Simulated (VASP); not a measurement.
Wanted: the native input for a VASP 6.6.1 run.

```
Task                   : single point
Functional             : PBE
Potentials or basis    : VASP PAW PBE potentials, release 64 (Ag, Cl)
Cutoff                 : 520 eV
k mesh                 : 8 × 8 × 8
Occupations            : gaussian, width 0.05 eV
Spin                   : no spin polarisation
Dipole correction      : no
Further INCAR settings : ALGO = Normal; EDIFF = 1e-06; NBANDS = 16
```

The structure of AgCl lies in POSCAR:

```
AgCl
1.0
    0.0000000000      2.9182637648      2.8060228508
    2.9182637648      0.0000000000      2.8060228508
    2.9182637648      2.9182637648      0.0000000000
Ag Cl
1 1
Direct
    0.4700640907      0.5299359093      0.5299359093
    0.0910897785     -0.0910897785     -0.0910897785
```

This cell differs from its parent crystal: atoms displaced along a vibrational mode, the cell strained.

These files were run (other wordings do the same):

INCAR

```
PREC = Accurate
ENCUT = 520
EDIFF = 1E-6
ISMEAR = 0
SIGMA = 0.05
LREAL = F
LASPH = T
NELM = 60
ALGO = Normal
ISIF = 2
LWAVE = F
LCHARG = T
GGA = PE
LELF = T
LVHAR = T
NBANDS = 16
```

KPOINTS

```
regular mesh
0
Gamma
  8 8 8
```

Potentials or basis: VASP PAW PBE potentials, release 64 (Ag, Cl).

Command:

```console
$ cat potpaw_PBE.64/Ag/POTCAR potpaw_PBE.64/Cl/POTCAR > POTCAR
$ mpirun -np 1 vasp_std > vasp.out
```

It gave:

```json
{
 "Pressure": "5.0 GPa",
 "Largest force": "2.423 eV/Å",
 "Band gap on the k mesh": "1.25 eV (least direct gap 1.47 eV)"
}
```

Caveat: the cell differs from its parent crystal (atoms displaced along a vibrational mode, the cell strained); the stress differs along the axes, from -2 to 18 GPa; forces of over 1 eV/Å act on the atoms, so gaps and moduli don't describe the material at rest.

Wall time 47 s on 1 thread of Intel(R) Xeon(R) Platinum 8488C (Sapphire Rapids), with other jobs on the host, peak memory 0.21 GiB.
